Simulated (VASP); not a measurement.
# AlCuC4N4 (P-43m) in VASP: single point with PBE

Aim: the single point of AlCuC4N4 with PBE.

All numbers are computed with VASP 6.6.1; they aren't measurements. Logs are shortened: lines on timing, memory, paths and dates and some standing lists are left out, and cuts for length are marked.

## 1. The cell of the first run

Symmetry: P-43m, No. 215, cubic system. Conventional cell: a = 5.834 Å, b = 5.834 Å, c = 5.834 Å, α = 90.00°, β = 90.00°, γ = 90.00°. Within 2.5 Å of Al (site symmetry -43m) lie 4 C at 1.88 Å. Cu (site symmetry -43m) has 4 N at 2.01 Å within 2.7 Å. Within 1.6 Å of C (site symmetry 3m) lie 1 N at 1.17 Å. Within 1.6 Å of N (site symmetry 3m) lie 1 C at 1.17 Å.

## 2. Single point, PBE, collinear spin

Contents of INCAR:

```
SYSTEM = AlCuC4N4
  PREC = Accurate
  ENCUT = 820
  EDIFF = 1E-6
  ISMEAR = 0
  SIGMA = 0.1
  LREAL = .FALSE.
  LASPH = .TRUE.
  NELM = 200
  ALGO = Normal
  ISIF = 2
  LWAVE = .FALSE.
  LCHARG = .TRUE.
  ISPIN = 2
  MAGMOM = 0 1 0 0 0 0 0 0 0 0
  LORBIT = 11
  LMAXMIX = 4
  GGA = PE
  LELF = .TRUE.
  LVHAR = .TRUE.
  NBANDS = 44
  GGA_COMPAT = .FALSE.
```

Contents of KPOINTS:

```
Automatic mesh
0
G
  4 4 4
  0 0 0
```

Contents of POSCAR:

```
AlCuC4N4
1.0
    5.8341244700      0.0000000000      0.0000000000
    0.0000000000      5.8341244700      0.0000000000
    0.0000000000      0.0000000000      5.8341244700
Al Cu C N
1 1 4 4
Direct
    0.0000000000      0.0000000000      0.0000000000
    0.5000000000      0.5000000000      0.5000000000
    0.1855517100      0.1855517100      0.1855517100
    0.1855517100      0.8144482900      0.8144482900
    0.8144482900      0.1855517100      0.8144482900
    0.8144482900      0.8144482900      0.1855517100
    0.3013359700      0.3013359700      0.3013359700
    0.3013359700      0.6986640300      0.6986640300
    0.6986640300      0.3013359700      0.6986640300
    0.6986640300      0.6986640300      0.3013359700
```

Potentials or basis: VASP PAW PBE potentials, release 64 (Al, Cu_sv_GW, C, N).

Started as:

```
$ cat potpaw_PBE.64/Al/POTCAR potpaw_PBE.64/Cu_sv_GW/POTCAR potpaw_PBE.64/C/POTCAR potpaw_PBE.64/N/POTCAR > POTCAR
$ mpirun -np 1 vasp_std > vasp.out
```

OUTCAR:

```text
SYSTEM = AlCuC4N4
   PREC = Accurate
   ENCUT = 820
   EDIFF = 1E-6
   ISMEAR = 0
   LREAL = .FALSE.
   LASPH = .TRUE.
   NELM = 200
   ISIF = 2
   ISPIN = 2
   LORBIT = 11
   GGA = PE

 ion  position               nearest neighbor table
   1  0.000  0.000  0.000-   3 1.88   4 1.88   5 1.88   6 1.88
   2  0.500  0.500  0.500-   7 2.01   8 2.01   9 2.01  10 2.01
   3  0.186  0.186  0.186-   7 1.17   1 1.88
   4  0.186  0.814  0.814-   8 1.17   1 1.88
   5  0.814  0.186  0.814-   9 1.17   1 1.88
   6  0.814  0.814  0.186-  10 1.17   1 1.88
   7  0.301  0.301  0.301-   3 1.17   2 2.01
   8  0.301  0.699  0.699-   4 1.17   2 2.01
   9  0.699  0.301  0.699-   5 1.17   2 2.01
  10  0.699  0.699  0.301-   6 1.17   2 2.01

  LATTYP: Found a simple cubic cell.
 ALAT       =     5.8341244700

  Lattice vectors:

 A1 = (   5.8341244700,   0.0000000000,   0.0000000000)
 A2 = (   0.0000000000,   5.8341244700,   0.0000000000)
 A3 = (   0.0000000000,   0.0000000000,   5.8341244700)

Analysis of symmetry for initial positions (statically):
=====================================================================
 Subroutine PRICEL returns:
 Original cell was already a primitive cell.

 Routine SETGRP: Setting up the symmetry group for a
 simple cubic supercell.

 Subroutine GETGRP returns: Found 24 space group operations
 (whereof 24 operations were pure point group operations)
 out of a pool of 48 trial point group operations.

The static configuration has the point symmetry T_d .

Analysis of symmetry for dynamics (positions and initial velocities):
=====================================================================
 Subroutine PRICEL returns:
 Original cell was already a primitive cell.

 Routine SETGRP: Setting up the symmetry group for a
 simple cubic supercell.

 Subroutine GETGRP returns: Found 24 space group operations
 (whereof 24 operations were pure point group operations)
 out of a pool of 48 trial point group operations.

The dynamic configuration has the point symmetry T_d .

Analysis of structural, dynamic, and magnetic symmetry:
=====================================================================
 Subroutine PRICEL returns:
 Original cell was already a primitive cell.

 Routine SETGRP: Setting up the symmetry group for a
 simple cubic supercell.

 Subroutine GETGRP returns: Found 24 space group operations
 (whereof 24 operations were pure point group operations)
 out of a pool of 48 trial point group operations.

The overall configuration has the point symmetry T_d .

 Subroutine INISYM returns: Found 24 space group operations
 (whereof 24 operations are pure point group operations),
 and found     1 'primitive' translations

----------------------------------------------------------------------------------------

                                     Primitive cell

  volume of cell :     198.5761

  direct lattice vectors                    reciprocal lattice vectors
     5.834124470  0.000000000  0.000000000     0.171405325  0.000000000  0.000000000
     0.000000000  5.834124470  0.000000000     0.000000000  0.171405325  0.000000000
     0.000000000  0.000000000  5.834124470     0.000000000  0.000000000  0.171405325

  length of vectors
     5.834124470  5.834124470  5.834124470     0.171405325  0.171405325  0.171405325

  position of ions in fractional coordinates (direct lattice)
     0.000000000  0.000000000  0.000000000
     0.500000000  0.500000000  0.500000000
     0.185551710  0.185551710  0.185551710
     0.185551710  0.814448290  0.814448290
[... 55 lines left out ...]
  0.500000  0.250000  0.250000     12.000000
  0.500000  0.500000  0.250000      6.000000
  0.500000  0.500000  0.500000      1.000000
   k-points           NKPTS =     10   k-points in BZ     NKDIM =     10   number of bands    NBANDS=     44
   number of dos      NEDOS =    301   number of ions     NIONS =     10
   total plane-waves  NPLWV = 157464
   dimension x,y,z NGX =    54 NGY =   54 NGZ =   54
   dimension x,y,z NGXF=   108 NGYF=  108 NGZF=  108
   ions per type =               1   1   4   4
   NGX,Y,Z   is equivalent  to a cutoff of  15.39, 15.39, 15.39 a.u.
   NGXF,Y,Z  is equivalent  to a cutoff of  30.78, 30.78, 30.78 a.u.
 SYSTEM =  AlCuC4N4
   PREC   = accura    normal or accurate (medium, high low for compatibility)
   ISTART =      0    job   : 0-new  1-cont  2-samecut
   ICHARG =      2    charge: 1-file 2-atom 10-const
   ISPIN  =      2    spin polarized calculation?
   LNONCOLLINEAR =      F non collinear calculations
   LSORBIT =      F    spin-orbit coupling
   LASPH  =      T    aspherical Exc in radial PAW
   ENCUT  =  820.0 eV  60.27 Ry    7.76 a.u.  13.62 13.62 13.62*2*pi/ulx,y,z
   NELM   =    200;   NELMIN=  2; NELMDL= -5     # of ELM steps
   EDIFF  = 0.1E-05   stopping-criterion for ELM
   LREAL  =      F    real-space projection
[... 7 lines left out ...]
   TEBEG  =    0.0;   TEEND  =   0.0 temperature during run
   PSTRESS=    0.0 pullay stress
   NELECT =      58.0000    total number of electrons
   NUPDOWN=      -1.0000    fix difference up-down
   EMIN   =  10.00;   EMAX   =-10.00  energy-range for DOS
   EFERMI =   0.00;   METHOD = LEGACY
   ISMEAR =     0;   SIGMA  =   0.10  broadening in eV -4-tet -1-fermi 0-gaus
   EFERMI_NEDOS =   21; number of points for ismear=-14 and -15
   IALGO  =     38    algorithm
   IMIX   =      4    mixing-type and parameters
     AMIX     =   0.40;   BMIX     =  1.00
     AMIX_MAG =   1.60;   BMIX_MAG =  1.00
  volume/ion in A,a.u.               =      19.86       134.01
  Fermi-wavevector in a.u.,A,eV,Ry     =   1.086197  2.052614 16.052470  1.179823
  Thomas-Fermi vector in A             =   2.222328
   LORBIT       =     11    0 simple, 1 ext, 2 COOP (PROOUT), +10 PAW based schemes
   GGA     = PE    functional components
   LHFCALC =     F    Hartree Fock is set to
   AEXX    =    0.0000 exact exchange contribution
   IVDW    =     0    specifies the selected vdW correction
   LEPSILON=     F    determine dielectric tensor
   LRPA    =     F    only Hartree local field effects (RPA)
 spin polarized calculation
 Gauss-broadening in eV      SIGMA  =   0.10
  energy-cutoff  :      820.00
  volume of cell :      198.58
 maximum number of plane-waves:     10635
   NGX = 27   NGY = 27   NGZ = 27

 number of electron      58.0000016 magnetization      -0.0000067

 number of electron      58.0000016 magnetization       0.0000083

 Free energy of the ion-electron system (eV)
  ---------------------------------------------------
  ext. energy  EPLUGINS =         0.00000000
  ---------------------------------------------------
  free energy    TOTEN  =       -75.39717643 eV

  energy without entropy =      -75.39717643  energy(sigma->0) =      -75.39717643

 E-fermi :  -0.2943     XC(G=0):  -7.1535

 val. band max:       -0.7979892274   @ k =   0.5000   0.5000   0.0000
 cond. band min:       2.0778282875   @ k =   0.0000   0.0000   0.0000
 fundamental gap:      2.8758175148
 Fermi energy:        -0.2943009000

 spin component 1

 k-point     1 :       0.0000    0.0000    0.0000
  band No.  band energies     occupation
      1    -111.4255      1.00000
      2     -68.8196      1.00000
      3     -68.8196      1.00000
      4     -68.8196      1.00000
      5     -18.4915      1.00000
      6     -18.3568      1.00000
[... 429 lines left out ...]
     40       6.6052      0.00000
     41       6.6052      0.00000
 Fermi energy:        -0.2943009000

 spin component 2

 k-point     1 :       0.0000    0.0000    0.0000
  band No.  band energies     occupation
      1    -111.4255      1.00000
      2     -68.8196      1.00000
      3     -68.8196      1.00000
      4     -68.8196      1.00000
      5     -18.4915      1.00000
      6     -18.3568      1.00000
[... 429 lines left out ...]
     40       6.6053      0.00000
     41       6.6053      0.00000
 [bands above 41 left out]

------------------------ aborting loop because EDIFF is reached ----------------------------------------

  FORCE on cell =-STRESS in cart. coord.  units (eV):
  Direction    XX          YY          ZZ          XY          YZ          ZX
  --------------------------------------------------------------------------------------
  -------------------------------------------------------------------------------------
  Total        2.2529258      2.2529258      2.2529258     -0.0000000     -0.0000000      0.0000000
  in kB       18.1773432     18.1773432     18.1773432     -0.0000000     -0.0000000      0.0000000
  external PRESSURE =      18.1773432 kB  Pullay stress =       0.0000000 kB

 VOLUME and BASIS-vectors are now :
 -----------------------------------------------------------------------------
  energy-cutoff  :      820.00
  volume of cell :      198.58
      direct lattice vectors                 reciprocal lattice vectors
     5.834124470  0.000000000  0.000000000     0.171405325  0.000000000  0.000000000
     0.000000000  5.834124470  0.000000000     0.000000000  0.171405325  0.000000000
     0.000000000  0.000000000  5.834124470     0.000000000  0.000000000  0.171405325

 POSITION                                       TOTAL-FORCE (eV/Angst)
 -----------------------------------------------------------------------------------
      0.00000      0.00000      0.00000         0.000000      0.000000      0.000000
      2.91706      2.91706      2.91706         0.000000      0.000000      0.000000
      1.08253      1.08253      1.08253         1.181058      1.181058      1.181058
      1.08253      4.75159      4.75159         1.181058     -1.181058     -1.181058
      4.75159      1.08253      4.75159        -1.181058      1.181058     -1.181058
      4.75159      4.75159      1.08253        -1.181058     -1.181058      1.181058
      1.75803      1.75803      1.75803         0.112755      0.112755      0.112755
      1.75803      4.07609      4.07609         0.112755     -0.112755     -0.112755
      4.07609      1.75803      4.07609        -0.112755      0.112755     -0.112755
      4.07609      4.07609      1.75803        -0.112755     -0.112755      0.112755
 -----------------------------------------------------------------------------------
    total drift:                                0.000000      0.000000      0.000000

  FREE ENERGIE OF THE ION-ELECTRON SYSTEM (eV)
  ---------------------------------------------------
  free  energy   TOTEN  =       -75.3971764296 eV

  energy  without entropy=      -75.3971764296  energy(sigma->0) =      -75.39717643

 total charge

# of ion       s       p       d       f       tot
--------------------------------------------------
    1        0.388   0.516   0.000   0.000   0.904
    2        2.180   6.363   8.941   0.006  17.490
    3        0.959   1.711   0.000   0.000   2.670
    4        0.959   1.711   0.000   0.000   2.670
    5        0.959   1.711   0.000   0.000   2.670
    6        0.959   1.711   0.000   0.000   2.670
    7        1.304   2.505   0.000   0.000   3.809
    8        1.304   2.505   0.000   0.000   3.809
    9        1.304   2.505   0.000   0.000   3.809
   10        1.304   2.505   0.000   0.000   3.809
--------------------------------------------------
tot         11.619  23.745   8.941   0.006  44.311

 magnetization (x)

# of ion       s       p       d       f       tot
--------------------------------------------------
    1       -0.000  -0.000   0.000   0.000  -0.000
    2        0.000   0.000   0.000   0.000   0.000
    3        0.000   0.000   0.000   0.000   0.000
    4        0.000   0.000   0.000   0.000   0.000
    5        0.000   0.000   0.000   0.000   0.000
    6        0.000   0.000   0.000   0.000   0.000
    7        0.000  -0.000   0.000   0.000  -0.000
    8        0.000  -0.000   0.000   0.000  -0.000
    9        0.000  -0.000   0.000   0.000  -0.000
   10        0.000  -0.000   0.000   0.000  -0.000
--------------------------------------------------
tot          0.000   0.000   0.000   0.000   0.000
```

Run time: 5 min. Hardware: 1 thread of AMD EPYC 9R45 (Zen 5), shared host; peak memory 0.68 GiB.

What came out:

```
Free energy                                           : -75.3972 eV
Pressure                                              : 1.8 GPa
Largest force                                         : 2.046 eV/Å
Band gap on the k mesh                                : 2.88 eV (least direct gap 2.98 eV)
Net moment                                            : 0.00 μB per cell
Valence electrons inside the program's atomic spheres : Al 0.90; Cu 17.49; C 2.67; N 3.81
```

Forces in eV/Å, atoms in the order of the input:
```
Al   0.000  0.000  0.000
Cu   0.000  0.000  0.000
C    1.181  1.181  1.181
C    1.181 -1.181 -1.181
C   -1.181  1.181 -1.181
C   -1.181 -1.181  1.181
N    0.113  0.113  0.113
N    0.113 -0.113 -0.113
N   -0.113  0.113 -0.113
N   -0.113 -0.113  0.113
```

Caveat: forces of over 1 eV/Å act on the atoms, so gaps and moduli don't describe the material at rest.
